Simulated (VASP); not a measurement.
Write the native input for VASP 6.6.1 that does the following.

```
Task                   : relaxation of the atoms
Functional             : PBE
Potentials or basis    : VASP PAW PBE potentials, release 64 (Br, C, I, H)
Cutoff                 : 640 eV
k mesh                 : 1 × 1 × 1
Occupations            : gaussian, width 0.03 eV
Spin                   : no spin polarisation
Tolerance level        : standard
Purpose                : geometry
Further INCAR settings : ALGO = Normal; EDIFF = 1e-06; NELMDL = -8; IBRION = 2; EDIFFG = -0.002; NSW = 120; ISIF = 0
```

The structure of BrCIH2 lies in POSCAR:

```
H2CIBr
1.0
   13.0000000000      0.0000000000      0.0000000000
    0.0000000000     11.0000000000      0.0000000000
    0.0000000000      0.0000000000     12.0000000000
Br C I H
1 1 1 2
Direct
    0.3783250000      0.4730360000      0.5310250000
    0.5264930000      0.4841650000      0.4928290000
    0.6304530000      0.4197480000      0.5936950000
    0.5399250000      0.5894680000      0.4821070000
    0.5230820000      0.4453780000      0.3995520000
```

This cell differs from its parent crystal: atoms moved at random.

The input as run:

INCAR

```
SYSTEM = H2CIBr
GGA = PE
ISMEAR = 0
SIGMA = 0.03
LWAVE = .FALSE.
LCHARG = .FALSE.
ISIF = 0
NSW = 120
PREC = Accurate
LASPH = .TRUE.
LREAL = .FALSE.
ALGO = Normal
EDIFF = 1E-6
NELM = 120
GGA_COMPAT = .FALSE.
IBRION = 2
EDIFFG = -0.002
NELMIN = 4
ENCUT = 640
EFERMI = MIDGAP
NELMDL = -8
```

KPOINTS

```
k-points
0
Gamma
  1 1 1
```

Potentials or basis: VASP PAW PBE potentials, release 64 (Br, C, I, H).

The run is started by

```console
$ cat potpaw_PBE.64/Br/POTCAR potpaw_PBE.64/C/POTCAR potpaw_PBE.64/I/POTCAR potpaw_PBE.64/H/POTCAR > POTCAR
$ mpirun -np 1 vasp_gam > vasp.out
```

It gave:

* Energy gained by relaxing: 125.9 meV/atom
* Ionic steps: 29
* Gap between the frontier levels: 3.88 eV

Caveat: the cell differs from its parent crystal (atoms moved at random); spin-orbit coupling is left out, which moves the levels of the heavy elements.

It took 37 min on 1 thread of Intel(R) Xeon(R) Platinum 8488C (Sapphire Rapids), on a shared host, peak memory 1.8 GiB.
